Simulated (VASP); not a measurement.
# W (Fd-3m) in VASP: single point with PBEsol

Aim: the single point of W with PBEsol.

Program: VASP 6.6.1. These are calculated values, not measurements. Logs are shortened: lines on timing, memory, paths and dates and some standing lists are left out, and cuts for length are marked.

**1. The cell of the first run**

The structure is cubic, space group Fd-3m (No. 227). Conventional cell: a = 5.445 Å, b = 5.445 Å, c = 5.445 Å, α = 90.00°, β = 90.00°, γ = 90.00°. W (site symmetry -43m) has 4 W at 2.36 Å within 3.1 Å.

This isn't the form of W at room conditions, which is bcc.

**2. Single point, PBEsol**

Contents of INCAR:

```
PREC = Accurate ; ENCUT = 500
EDIFF = 1E-6 ; ISMEAR = 1
SIGMA = 0.025 ; LREAL = F
LASPH = T ; NELM = 120
ALGO = Normal ; ISIF = 2
LWAVE = F ; LCHARG = F
GGA = PS ; NBANDS = 21
GGA_COMPAT = F
```

Contents of KPOINTS:

```
Automatic mesh
0
Gamma
  10 10 10
```

Contents of POSCAR:

```
W
1.0
    0.0000000000      2.7225927735      2.7225927735
    2.7225927735      0.0000000000      2.7225927735
    2.7225927735      2.7225927735      0.0000000000
W
2
Direct
   -0.1250000000     -0.1250000000     -0.1250000000
    0.1250000000      0.1250000000      0.1250000000
```

Potentials or basis: VASP PAW PBE potentials, release 64 (W_sv).

On the command line:

```console
cat potpaw_PBE.64/W_sv/POTCAR > POTCAR
mpirun -np 1 vasp_std > vasp.out
```

OUTCAR:

```text
PREC = Accurate
   ENCUT = 500
   EDIFF = 1E-6
   ISMEAR = 1
   LREAL = F
   LASPH = T
   NELM = 120
   ISIF = 2
   GGA = PS

 ion  position               nearest neighbor table
   1  0.875  0.875  0.875-   2 2.36   2 2.36   2 2.36   2 2.36
   2  0.125  0.125  0.125-   1 2.36   1 2.36   1 2.36   1 2.36

  LATTYP: Found a face centered cubic cell.
 ALAT       =     5.4451855470

  Lattice vectors:

 A1 = (   0.0000000000,   2.7225927735,   2.7225927735)
 A2 = (   2.7225927735,   0.0000000000,   2.7225927735)
 A3 = (   2.7225927735,   2.7225927735,   0.0000000000)

Analysis of symmetry for initial positions (statically):
=====================================================================
 Subroutine PRICEL returns:
 Original cell was already a primitive cell.

 Routine SETGRP: Setting up the symmetry group for a
 face centered cubic supercell.

 Subroutine GETGRP returns: Found 48 space group operations
 (whereof 12 operations were pure point group operations)
 out of a pool of 48 trial point group operations.

The static configuration has the point symmetry D_3d.
 The point group associated with its full space group is O_h .

Analysis of symmetry for dynamics (positions and initial velocities):
=====================================================================
 Subroutine PRICEL returns:
 Original cell was already a primitive cell.

 Routine SETGRP: Setting up the symmetry group for a
 face centered cubic supercell.

 Subroutine GETGRP returns: Found 48 space group operations
 (whereof 12 operations were pure point group operations)
 out of a pool of 48 trial point group operations.

The dynamic configuration has the point symmetry D_3d.
 The point group associated with its full space group is O_h .

 Subroutine INISYM returns: Found 48 space group operations
 (whereof 12 operations are pure point group operations),
 and found     1 'primitive' translations

----------------------------------------------------------------------------------------

                                     Primitive cell

  volume of cell :      40.3625

  direct lattice vectors                    reciprocal lattice vectors
     0.000000000  2.722592774  2.722592774    -0.183648471  0.183648471  0.183648471
     2.722592774  0.000000000  2.722592774     0.183648471 -0.183648471  0.183648471
     2.722592774  2.722592774  0.000000000     0.183648471  0.183648471 -0.183648471

  length of vectors
     3.850327625  3.850327625  3.850327625     0.318088482  0.318088482  0.318088482

  position of ions in fractional coordinates (direct lattice)
     0.875000000  0.875000000  0.875000000
     0.125000000  0.125000000  0.125000000

  ion indices of the primitive-cell ions
   primitive index   ion index
                 1           1
                 2           2

----------------------------------------------------------------------------------------

 KPOINTS: Automatic mesh

Automatic generation of k-mesh.
 Grid dimensions read from file:
 generate k-points for:   10   10   10

 Generating k-lattice:

  Cartesian coordinates                     Fractional coordinates (reciprocal lattice)
    -0.018364847  0.018364847  0.018364847     0.100000000  0.000000000  0.000000000
     0.018364847 -0.018364847  0.018364847     0.000000000  0.100000000  0.000000000
     0.018364847  0.018364847 -0.018364847     0.000000000  0.000000000  0.100000000

  Length of vectors
     0.031808848  0.031808848  0.031808848

  Shift w.r.t. Gamma in fractional coordinates (k-lattice)
     0.000000000  0.000000000  0.000000000

 Subroutine IBZKPT returns following result:
 ===========================================

 Found     47 irreducible k-points:

 Following reciprocal coordinates:
            Coordinates               Weight
  0.000000  0.000000  0.000000      1.000000
  0.100000  0.000000  0.000000      8.000000
  0.200000  0.000000  0.000000      8.000000
  0.300000  0.000000  0.000000      8.000000
  0.400000  0.000000  0.000000      8.000000
  0.500000  0.000000  0.000000      4.000000
[... 16 lines left out ...]
  0.300000  0.300000  0.000000      6.000000
  0.400000  0.300000  0.000000     24.000000
 [... further k-points ...]
   k-points           NKPTS =     47   k-points in BZ     NKDIM =     47   number of bands    NBANDS=     21
   number of dos      NEDOS =    301   number of ions     NIONS =      2
   total plane-waves  NPLWV =  21952
   dimension x,y,z NGX =    28 NGY =   28 NGZ =   28
   dimension x,y,z NGXF=    56 NGYF=   56 NGZF=   56
   ions per type =               2
   NGX,Y,Z   is equivalent  to a cutoff of  12.09, 12.09, 12.09 a.u.
   NGXF,Y,Z  is equivalent  to a cutoff of  24.18, 24.18, 24.18 a.u.
 SYSTEM =  unknown system
   PREC   = accura    normal or accurate (medium, high low for compatibility)
   ISTART =      0    job   : 0-new  1-cont  2-samecut
   ICHARG =      2    charge: 1-file 2-atom 10-const
   ISPIN  =      1    spin polarized calculation?
   LNONCOLLINEAR =      F non collinear calculations
   LSORBIT =      F    spin-orbit coupling
   LASPH  =      T    aspherical Exc in radial PAW
   ENCUT  =  500.0 eV  36.75 Ry    6.06 a.u.   7.02  7.02  7.02*2*pi/ulx,y,z
   NELM   =    120;   NELMIN=  2; NELMDL= -5     # of ELM steps
   EDIFF  = 0.1E-05   stopping-criterion for ELM
   LREAL  =      F    real-space projection
   EDIFFG = 0.1E-04   stopping-criterion for IOM
   NSW    =      0    number of steps for IOM
   IBRION =     -1    ionic relax: 0-MD 1-quasi-New 2-CG
   NFREE  =      0    steps in history (QN), initial steepest desc. (CG)
   ISIF   =      2    stress and relaxation
   ISYM   =      2    0-nonsym 1-usesym 2-fastsym
   POTIM  = 0.5000    time-step for ionic-motion
   TEBEG  =    0.0;   TEEND  =   0.0 temperature during run
   PSTRESS=    0.0 pullay stress
   NELECT =      28.0000    total number of electrons
   NUPDOWN=      -1.0000    fix difference up-down
   EMIN   =  10.00;   EMAX   =-10.00  energy-range for DOS
   EFERMI =   0.00;   METHOD = LEGACY
   ISMEAR =     1;   SIGMA  =   0.03  broadening in eV -4-tet -1-fermi 0-gaus
   EFERMI_NEDOS =   21; number of points for ismear=-14 and -15
   IALGO  =     38    algorithm
   IMIX   =      4    mixing-type and parameters
     AMIX     =   0.40;   BMIX     =  1.00
     AMIX_MAG =   1.60;   BMIX_MAG =  1.00
  volume/ion in A,a.u.               =      20.18       136.19
  Fermi-wavevector in a.u.,A,eV,Ry     =   1.449222  2.738632 28.575547  2.100243
  Thomas-Fermi vector in A             =   2.566973
   LORBIT       =      0    0 simple, 1 ext, 2 COOP (PROOUT), +10 PAW based schemes
   GGA     = PS    functional components
   LHFCALC =     F    Hartree Fock is set to
   AEXX    =    0.0000 exact exchange contribution
   IVDW    =     0    specifies the selected vdW correction
   LEPSILON=     F    determine dielectric tensor
   LRPA    =     F    only Hartree local field effects (RPA)
 non-spin polarized calculation
 Methfessel and Paxton  Order N= 1 SIGMA  =   0.03
  energy-cutoff  :      500.00
  volume of cell :       40.36
 maximum number of plane-waves:      1034
   NGX = 13   NGY = 13   NGZ = 13

 number of electron      28.0000006 magnetization

 Free energy of the ion-electron system (eV)
  ---------------------------------------------------
  ext. energy  EPLUGINS =         0.00000000
  ---------------------------------------------------
  free energy    TOTEN  =       -21.29225097 eV

  energy without entropy =      -21.29252540  energy(sigma->0) =      -21.29234245

 E-fermi :   7.2403     XC(G=0): -11.9586

 val. band max:        7.2386156646   @ k =  -0.4000   0.4000   0.0000
 cond. band min:       7.2593099204   @ k =  -0.4000   0.3000   0.0000
 fundamental gap:      0.0206942558
 Fermi energy:         7.2402874542

 k-point     1 :       0.0000    0.0000    0.0000
  band No.  band energies     occupation
      1     -65.9017      2.00000
      2     -65.2250      2.00000
      3     -30.7748      2.00000
      4     -30.7748      2.00000
      5     -30.7748      2.00000
      6     -29.2232      2.00000
[... 13 lines left out ...]
     20      18.5498      0.00000
     21      19.6468      0.00000

 k-point     2 :       0.1000    0.0000    0.0000
  band No.  band energies     occupation
      1     -65.8897      2.00000
      2     -65.2378      2.00000
      3     -30.7940      2.00000
      4     -30.7940      2.00000
      5     -30.7741      2.00000
      6     -29.2242      2.00000
[... 13 lines left out ...]
     20      18.1524      0.00000
     21      20.0234      0.00000

 k-point     3 :       0.2000    0.0000    0.0000
  band No.  band energies     occupation
      1     -65.8558      2.00000
      2     -65.2735      2.00000
      3     -30.8418      2.00000
      4     -30.8418      2.00000
      5     -30.7731      2.00000
      6     -29.2256      2.00000
[... 13 lines left out ...]
     20      17.8295      0.00000
     21      18.8863      0.00000

 k-point     4 :       0.3000    0.0000    0.0000
  band No.  band energies     occupation
      1     -65.8072      2.00000
      2     -65.3245      2.00000
      3     -30.8969      2.00000
      4     -30.8969      2.00000
      5     -30.7739      2.00000
      6     -29.2247      2.00000
[... 13 lines left out ...]
     20      16.0071      0.00000
     21      17.8091      0.00000

 k-point     5 :       0.4000    0.0000    0.0000
  band No.  band energies     occupation
      1     -65.7586      2.00000
      2     -65.3750      2.00000
      3     -30.9388      2.00000
      4     -30.9388      2.00000
      5     -30.7761      2.00000
      6     -29.2219      2.00000
[... 13 lines left out ...]
     20      13.7233      0.00000
     21      17.8415      0.00000

 k-point     6 :       0.5000    0.0000    0.0000
  band No.  band energies     occupation
      1     -65.7362      2.00000
      2     -65.3980      2.00000
      3     -30.9543      2.00000
      4     -30.9543      2.00000
      5     -30.7773      2.00000
      6     -29.2203      2.00000
[... 13 lines left out ...]
     20      12.7555      0.00000
     21      17.8684      0.00000

 k-point     7 :       0.1000    0.1000    0.0000
  band No.  band energies     occupation
      1     -65.8856      2.00000
      2     -65.2421      2.00000
      3     -30.8169      2.00000
      4     -30.8169      2.00000
      5     -30.7378      2.00000
      6     -29.2645      2.00000
[... 13 lines left out ...]
     20      18.0210      0.00000
     21      20.2766      0.00000
[... 291 lines left out ...]
      1     -65.6981      2.00000
      2     -65.4372      2.00000
      3     -31.1214      2.00000
      4     -31.0002      2.00000
      5     -30.4958      2.00000
      6     -29.5028      2.00000
[... 13 lines left out ...]
     20      13.2783      0.00000
     21      16.5777      0.00000

 k-point    21 :      -0.3000    0.2000    0.0000
  band No.  band energies     occupation
      1     -65.7362      2.00000
      2     -65.3981      2.00000
      3     -31.0971      2.00000
      4     -30.9546      2.00000
      5     -30.5531      2.00000
      6     -29.4440      2.00000
[... 13 lines left out ...]
     20      14.5704      0.00000
     21      16.6970      0.00000

 k-point    22 :      -0.2000    0.2000    0.0000
  band No.  band energies     occupation
      1     -65.7876      2.00000
      2     -65.3449      2.00000
      3     -31.0299      2.00000
      4     -30.8990      2.00000
      5     -30.6354      2.00000
      6     -29.3627      2.00000
[... 13 lines left out ...]
     20      16.7259      0.00000
     21      17.4236      0.00000

 k-point    23 :       0.3000    0.3000    0.0000
  band No.  band energies     occupation
      1     -65.7655      2.00000
      2     -65.3679      2.00000
      3     -31.0266      2.00000
      4     -31.0266      2.00000
      5     -30.4638      2.00000
      6     -29.5615      2.00000
[... 13 lines left out ...]
     20      16.3841      0.00000
     21      17.0634      0.00000

 k-point    24 :       0.4000    0.3000    0.0000
  band No.  band energies     occupation
      1     -65.7173      2.00000
      2     -65.4175      2.00000
      3     -31.0809      2.00000
      4     -31.0656      2.00000
      5     -30.3709      2.00000
      6     -29.6548      2.00000
[... 13 lines left out ...]
     20      15.1186      0.00000
     21      15.8648      0.00000

 [... further k-points ...]

------------------------ aborting loop because EDIFF is reached ----------------------------------------

  FORCE on cell =-STRESS in cart. coord.  units (eV):
  Direction    XX          YY          ZZ          XY          YZ          ZX
  --------------------------------------------------------------------------------------
  -------------------------------------------------------------------------------------
  Total        7.8919322      7.8919322      7.8919322     -0.0000000      0.0000000      0.0000000
  in kB      313.2678826    313.2678826    313.2678826     -0.0000000      0.0000000      0.0000000
  external PRESSURE =     313.2678826 kB  Pullay stress =       0.0000000 kB

 VOLUME and BASIS-vectors are now :
 -----------------------------------------------------------------------------
  energy-cutoff  :      500.00
  volume of cell :       40.36
      direct lattice vectors                 reciprocal lattice vectors
     0.000000000  2.722592774  2.722592774    -0.183648471  0.183648471  0.183648471
     2.722592774  0.000000000  2.722592774     0.183648471 -0.183648471  0.183648471
     2.722592774  2.722592774  0.000000000     0.183648471  0.183648471 -0.183648471

 POSITION                                       TOTAL-FORCE (eV/Angst)
 -----------------------------------------------------------------------------------
      4.76454      4.76454      4.76454        -0.000000     -0.000000     -0.000000
      0.68065      0.68065      0.68065         0.000000      0.000000      0.000000
 -----------------------------------------------------------------------------------
    total drift:                                0.000000     -0.000000     -0.000000

  FREE ENERGIE OF THE ION-ELECTRON SYSTEM (eV)
  ---------------------------------------------------
  free  energy   TOTEN  =       -21.2922509747 eV

  energy  without entropy=      -21.2925254028  energy(sigma->0) =      -21.29234245
```

Run time: 20 s. Hardware: 1 thread of Intel Xeon 8481C, shared host; peak memory 0.17 GiB.

Results:

* Free energy: -21.2923 eV
* Pressure: 31.3 GPa
* Band gap on the k mesh: zero (bands 14 and 15 overlap by 0.81 eV)

Caveat: the cell stands under pressure; the PAW data sets were made with another functional, which shifts forces and pressure a little; spin-orbit coupling is left out, which moves the levels of the heavy elements.

The gap in the log of VASP goes by the Fermi energy; the results here count the filled bands.